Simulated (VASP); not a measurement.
# Ga4As3P (I-42m) in VASP: a series of runs

Runs on Ga4As3P. Level: r2SCAN. Tasks: single point.

Everything below comes from runs of VASP 6.6.1. Logs are shortened: lines on timing, memory, paths and dates and some standing lists are left out, and cuts for length are marked.

### Step 1. The cell of the first run

Symmetry: I-42m, No. 121, tetragonal system. The conventional cell has a = 5.722 Å, b = 5.722 Å, c = 11.441 Å, α = 90.00°, β = 90.00°, γ = 90.00°. Within 3.2 Å of P (site symmetry -42m) lie 4 Ga at 2.42 Å. Within 3.2 Å of Ga (site symmetry m) lie 1 P at 2.42 Å and 3 As at 2.49 to 2.50 Å. As (site symmetry -4) has 4 Ga at 2.49 Å within 3.3 Å. Within 3.3 Å of As (site symmetry -42m) lie 4 Ga at 2.50 Å.

### Step 2. Single point, r2SCAN (23.41 Å³/atom)

File POSCAR:

```
Ga4As3P
1.0
   -2.8609184772      2.8609184772      5.7206746785
    2.8609184772     -2.8609184772      5.7206746785
    2.8609184772      2.8609184772     -5.7206746785
P Ga As
1 4 3
Direct
    0.0000000000      0.0000000000      0.0000000000
    0.6333247870      0.6333247870      0.5123560537
    0.8790312668      0.3666752130      0.0000000000
    0.1209687332      0.1209687332      0.4876439463
    0.3666752130      0.8790312668      0.0000000000
    0.2500000000      0.7500000000      0.5000000000
    0.5000000000      0.5000000000      0.0000000000
    0.7500000000      0.2500000000      0.5000000000
```

File INCAR.step1:

```
PREC = Accurate
ENCUT = 520
ISMEAR = 0
SIGMA = 0.01
LREAL = False
LASPH = True
NELM = 80
NBANDS = 46
GGA = PE
ALGO = Normal
EDIFF = 1E-4
LWAVE = True
LCHARG = False
```

File INCAR.step2:

```
PREC = Accurate
ENCUT = 520
EDIFF = 1E-6
ISMEAR = 0
SIGMA = 0.01
LREAL = False
LASPH = True
NELM = 80
ALGO = Normal
ISIF = 2
LWAVE = False
LCHARG = False
METAGGA = R2SCAN
LMIXTAU = True
NBANDS = 46
ISTART = 1
```

File KPOINTS:

```
regular mesh
0
Gamma
  6 6 6
```

Potentials or basis: VASP PAW PBE potentials, release 64 (P, Ga_d, As).

Started as:

```sh
$ cat potpaw_PBE.64/P/POTCAR potpaw_PBE.64/Ga_d/POTCAR potpaw_PBE.64/As/POTCAR > POTCAR
$ cp INCAR.step1 INCAR
$ mpirun -np 1 vasp_std > vasp.out
$ cp INCAR.step2 INCAR
$ mpirun -np 1 vasp_std > vasp.out
```

OUTCAR:

```text
PREC = Accurate
   ENCUT = 520
   EDIFF = 1E-6
   ISMEAR = 0
   LREAL = False
   LASPH = True
   NELM = 80
   ISIF = 2
   METAGGA = R2SCAN
   ISTART = 1

 ion  position               nearest neighbor table
   1  0.000  0.000  0.000-   2 2.42   3 2.42   5 2.42   4 2.42
   2  0.633  0.633  0.512-   1 2.42   6 2.49   8 2.49   7 2.50
   3  0.879  0.367  0.000-   1 2.42   8 2.49   6 2.49   7 2.50
   4  0.121  0.121  0.488-   1 2.42   6 2.49   8 2.49   7 2.50
   5  0.367  0.879  0.000-   1 2.42   6 2.49   8 2.49   7 2.50
   6  0.250  0.750  0.500-   4 2.49   5 2.49   3 2.49   2 2.49
   7  0.500  0.500  0.000-   2 2.50   4 2.50   5 2.50   3 2.50
   8  0.750  0.250  0.500-   4 2.49   3 2.49   5 2.49   2 2.49

  LATTYP: Found a body centered tetragonal cell.
 ALAT       =     5.7218369544
 C/A-ratio  =     1.9995937403

  Lattice vectors:

 A1 = (  -2.8609184772,   2.8609184772,   5.7206746785)
 A2 = (   2.8609184772,  -2.8609184772,   5.7206746785)
 A3 = (   2.8609184772,   2.8609184772,  -5.7206746785)

Analysis of symmetry for initial positions (statically):
=====================================================================
 Subroutine PRICEL returns:
 Original cell was already a primitive cell.

 Routine SETGRP: Setting up the symmetry group for a
 body centered tetragonal supercell.

 Subroutine GETGRP returns: Found  8 space group operations
 (whereof  8 operations were pure point group operations)
 out of a pool of 16 trial point group operations.

The static configuration has the point symmetry D_2d.

Analysis of symmetry for dynamics (positions and initial velocities):
=====================================================================
 Subroutine PRICEL returns:
 Original cell was already a primitive cell.

 Routine SETGRP: Setting up the symmetry group for a
 body centered tetragonal supercell.

 Subroutine GETGRP returns: Found  8 space group operations
 (whereof  8 operations were pure point group operations)
 out of a pool of 16 trial point group operations.

The dynamic configuration has the point symmetry D_2d.

 Subroutine INISYM returns: Found  8 space group operations
 (whereof  8 operations are pure point group operations),
 and found     1 'primitive' translations

----------------------------------------------------------------------------------------

                                     Primitive cell

  volume of cell :     187.2916

  direct lattice vectors                    reciprocal lattice vectors
    -2.860918477  2.860918477  5.720674678     0.000000000  0.174769048  0.087402278
     2.860918477 -2.860918477  5.720674678     0.174769048  0.000000000  0.087402278
     2.860918477  2.860918477 -5.720674678     0.174769048  0.174769048  0.000000000

  length of vectors
     7.006841503  7.006841503  7.006841503     0.195405677  0.195405677  0.247160759

  position of ions in fractional coordinates (direct lattice)
     0.000000000  0.000000000  0.000000000
     0.633324787  0.633324787  0.512356054
     0.879031267  0.366675213  0.000000000
     0.120968733  0.120968733  0.487643946
     0.366675213  0.879031267  0.000000000
     0.250000000  0.750000000  0.500000000
     0.500000000  0.500000000  0.000000000
     0.750000000  0.250000000  0.500000000

  ion indices of the primitive-cell ions
   primitive index   ion index
                 1           1
                 2           2
                 3           3
                 4           4
                 5           5
                 6           6
                 7           7
                 8           8

----------------------------------------------------------------------------------------

 KPOINTS: regular mesh

Automatic generation of k-mesh.
 Grid dimensions read from file:
 generate k-points for:    6    6    6

 Generating k-lattice:

  Cartesian coordinates                     Fractional coordinates (reciprocal lattice)
     0.000000000  0.029128175  0.014567046     0.166666667  0.000000000  0.000000000
     0.029128175  0.000000000  0.014567046     0.000000000  0.166666667  0.000000000
     0.029128175  0.029128175  0.000000000     0.000000000  0.000000000  0.166666667

  Length of vectors
     0.032567613  0.032567613  0.041193460

  Shift w.r.t. Gamma in fractional coordinates (k-lattice)
     0.000000000  0.000000000  0.000000000

 Subroutine IBZKPT returns following result:
 ===========================================

 Found     30 irreducible k-points:

 Following reciprocal coordinates:
            Coordinates               Weight
  0.000000  0.000000  0.000000      1.000000
  0.166667  0.000000  0.000000      8.000000
  0.333333  0.000000  0.000000      8.000000
  0.500000  0.000000 -0.000000      4.000000
  0.166667  0.166667  0.000000      8.000000
  0.333333  0.166667  0.000000     16.000000
[... 16 lines left out ...]
 -0.333333 -0.333333  0.166667      8.000000
 -0.166667 -0.333333  0.166667      8.000000
 [... further k-points ...]
   k-points           NKPTS =     30   k-points in BZ     NKDIM =     30   number of bands    NBANDS=     46
   number of dos      NEDOS =    301   number of ions     NIONS =      8
   total plane-waves  NPLWV = 157464
   dimension x,y,z NGX =    54 NGY =   54 NGZ =   54
   dimension x,y,z NGXF=   108 NGYF=  108 NGZF=  108
   ions per type =               1   4   3
   NGX,Y,Z   is equivalent  to a cutoff of  12.81, 12.81, 12.81 a.u.
   NGXF,Y,Z  is equivalent  to a cutoff of  25.62, 25.62, 25.62 a.u.
 SYSTEM =  unknown system
   PREC   = accura    normal or accurate (medium, high low for compatibility)
   ISTART =      1    job   : 0-new  1-cont  2-samecut
   ICHARG =      0    charge: 1-file 2-atom 10-const
   ISPIN  =      1    spin polarized calculation?
   LNONCOLLINEAR =      F non collinear calculations
   LSORBIT =      F    spin-orbit coupling
   LASPH  =      T    aspherical Exc in radial PAW
   ENCUT  =  520.0 eV  38.22 Ry    6.18 a.u.  13.03 13.03 13.03*2*pi/ulx,y,z
   NELM   =     80;   NELMIN=  2; NELMDL=  0     # of ELM steps
   EDIFF  = 0.1E-05   stopping-criterion for ELM
   LREAL  =      F    real-space projection
   EDIFFG = 0.1E-04   stopping-criterion for IOM
   NSW    =      0    number of steps for IOM
   IBRION =     -1    ionic relax: 0-MD 1-quasi-New 2-CG
   NFREE  =      0    steps in history (QN), initial steepest desc. (CG)
   ISIF   =      2    stress and relaxation
   ISYM   =      2    0-nonsym 1-usesym 2-fastsym
   POTIM  = 0.5000    time-step for ionic-motion
   TEBEG  =    0.0;   TEEND  =   0.0 temperature during run
   PSTRESS=    0.0 pullay stress
   NELECT =      72.0000    total number of electrons
   NUPDOWN=      -1.0000    fix difference up-down
   EMIN   =  10.00;   EMAX   =-10.00  energy-range for DOS
   EFERMI =   0.00;   METHOD = LEGACY
   ISMEAR =     0;   SIGMA  =   0.01  broadening in eV -4-tet -1-fermi 0-gaus
   EFERMI_NEDOS =   21; number of points for ismear=-14 and -15
   IALGO  =     38    algorithm
   IMIX   =      4    mixing-type and parameters
     AMIX     =   0.40;   BMIX     =  1.00
     AMIX_MAG =   1.60;   BMIX_MAG =  1.00
  volume/ion in A,a.u.               =      23.41       157.99
  Fermi-wavevector in a.u.,A,eV,Ry     =   1.190363  2.249461 19.278982  1.416965
  Thomas-Fermi vector in A             =   2.326450
   LORBIT       =      0    0 simple, 1 ext, 2 COOP (PROOUT), +10 PAW based schemes
   METAGGA = R2SCAN    functional components
   LHFCALC =     F    Hartree Fock is set to
   AEXX    =    0.0000 exact exchange contribution
   IVDW    =     0    specifies the selected vdW correction
   LEPSILON=     F    determine dielectric tensor
   LRPA    =     F    only Hartree local field effects (RPA)
 non-spin polarized calculation
 Gauss-broadening in eV      SIGMA  =   0.01
  energy-cutoff  :      520.00
  volume of cell :      187.29
 maximum number of plane-waves:      5098
 NGX is ok and might be reduce to    54
   NGX = 27   NGY = 27   NGZ = 27

 number of electron      71.9999997 magnetization

 Free energy of the ion-electron system (eV)
  ---------------------------------------------------
  ext. energy  EPLUGINS =         0.00000000
  ---------------------------------------------------
  free energy    TOTEN  =      -102.47165852 eV

  energy without entropy =     -102.47165852  energy(sigma->0) =     -102.47165852

 E-fermi :   3.3243     XC(G=0): -10.0297

 val. band max:        3.2808372090   @ k =   0.0000   0.0000   0.0000
 cond. band min:       4.0864000559   @ k =   0.0000   0.0000   0.0000
 fundamental gap:      0.8055628469
 Fermi energy:         3.3243467915

 k-point     1 :       0.0000    0.0000    0.0000
  band No.  band energies     occupation
      1     -11.9049      2.00000
      2     -11.8945      2.00000
      3     -11.8911      2.00000
      4     -11.8061      2.00000
      5     -11.8060      2.00000
      6     -11.8060      2.00000
[... 38 lines left out ...]
     45       8.2685      0.00000
     46       8.3321      0.00000

 k-point     2 :       0.1667    0.0000    0.0000
  band No.  band energies     occupation
      1     -11.9009      2.00000
      2     -11.8927      2.00000
      3     -11.8890      2.00000
      4     -11.8156      2.00000
      5     -11.8035      2.00000
      6     -11.8025      2.00000
[... 38 lines left out ...]
     45       7.9829      0.00000
     46       8.8185      0.00000

 k-point     3 :       0.3333    0.0000    0.0000
  band No.  band energies     occupation
      1     -11.8926      2.00000
      2     -11.8881      2.00000
      3     -11.8807      2.00000
      4     -11.8381      2.00000
      5     -11.7964      2.00000
      6     -11.7940      2.00000
[... 38 lines left out ...]
     45       8.8076      0.00000
     46       8.9767      0.00000

 k-point     4 :       0.5000    0.0000   -0.0000
  band No.  band energies     occupation
      1     -11.8886      2.00000
      2     -11.8851      2.00000
      3     -11.8663      2.00000
      4     -11.8591      2.00000
      5     -11.7881      2.00000
      6     -11.7873      2.00000
[... 920 lines left out ...]
     45       8.2238      0.00000
     46       8.7857      0.00000

 k-point    23 :      -0.3333   -0.3333    0.1667
  band No.  band energies     occupation
      1     -11.8975      2.00000
      2     -11.8933      2.00000
      3     -11.8816      2.00000
      4     -11.8412      2.00000
      5     -11.7958      2.00000
      6     -11.7941      2.00000
[... 38 lines left out ...]
     45       8.6471      0.00000
     46       9.1507      0.00000

 k-point    24 :      -0.1667   -0.3333    0.1667
  band No.  band energies     occupation
      1     -11.8984      2.00000
      2     -11.8942      2.00000
      3     -11.8904      2.00000
      4     -11.8278      2.00000
      5     -11.8003      2.00000
      6     -11.7979      2.00000
[... 38 lines left out ...]
     45       8.0121      0.00000
     46       8.6478      0.00000

 [... further k-points ...]

------------------------ aborting loop because EDIFF is reached ----------------------------------------

  FORCE on cell =-STRESS in cart. coord.  units (eV):
  Direction    XX          YY          ZZ          XY          YZ          ZX
  --------------------------------------------------------------------------------------
  -------------------------------------------------------------------------------------
  Total       -4.4938049     -4.4938049     -4.4919050      0.0000000     -0.0000000      0.0000000
  in kB      -38.4420541    -38.4420541    -38.4258017      0.0000000     -0.0000000      0.0000000
  external PRESSURE =     -38.4366366 kB  Pullay stress =       0.0000000 kB

 VOLUME and BASIS-vectors are now :
 -----------------------------------------------------------------------------
  energy-cutoff  :      520.00
  volume of cell :      187.29
      direct lattice vectors                 reciprocal lattice vectors
    -2.860918477  2.860918477  5.720674678     0.000000000  0.174769048  0.087402278
     2.860918477 -2.860918477  5.720674678     0.174769048  0.000000000  0.087402278
     2.860918477  2.860918477 -5.720674678     0.174769048  0.174769048  0.000000000

 POSITION                                       TOTAL-FORCE (eV/Angst)
 -----------------------------------------------------------------------------------
      0.00000      0.00000      0.00000        -0.000000      0.000000     -0.000000
      1.46581      1.46581      4.31507         0.002153      0.002153      0.001071
     -1.46581      1.46581      7.12628        -0.002153      0.002153     -0.001071
      1.39511      1.39511     -1.40561        -0.002153     -0.002153      0.001071
      1.46581     -1.46581      7.12628         0.002153     -0.002153     -0.001071
      2.86092      0.00000      2.86034        -0.000000      0.000000     -0.000000
      0.00000      0.00000      5.72067        -0.000000      0.000000     -0.000000
      0.00000      2.86092      2.86034        -0.000000      0.000000     -0.000000
 -----------------------------------------------------------------------------------
    total drift:                               -0.000864     -0.000864     -0.000677

  FREE ENERGIE OF THE ION-ELECTRON SYSTEM (eV)
  ---------------------------------------------------
  free  energy   TOTEN  =      -102.4716585222 eV

  energy  without entropy=     -102.4716585222  energy(sigma->0) =     -102.47165852
```

Run time: 25 min. Hardware: 1 thread of Intel Xeon Platinum 8259CL at 2.50GHz (Skylake/Cascade Lake), shared host; peak memory 0.56 GiB.

Results:

```yaml
Free_energy: -102.4717 eV
Pressure: -3.8 GPa
Largest_force: 0.003 eV/Å
Band_gap_on_the_k_mesh: 0.81 eV
```

Forces in eV/Å, atoms in the order of the input:
```
P    0.000  0.000  0.000
Ga   0.002  0.002  0.001
Ga  -0.002  0.002 -0.001
Ga  -0.002 -0.002  0.001
Ga   0.002 -0.002 -0.001
As   0.000  0.000  0.000
As   0.000  0.000  0.000
As   0.000  0.000  0.000
```

Caveat: the cell stands under tension; the PAW data sets were made with another functional, which shifts forces and pressure a little.

(Part 1 of 2 ends here.)
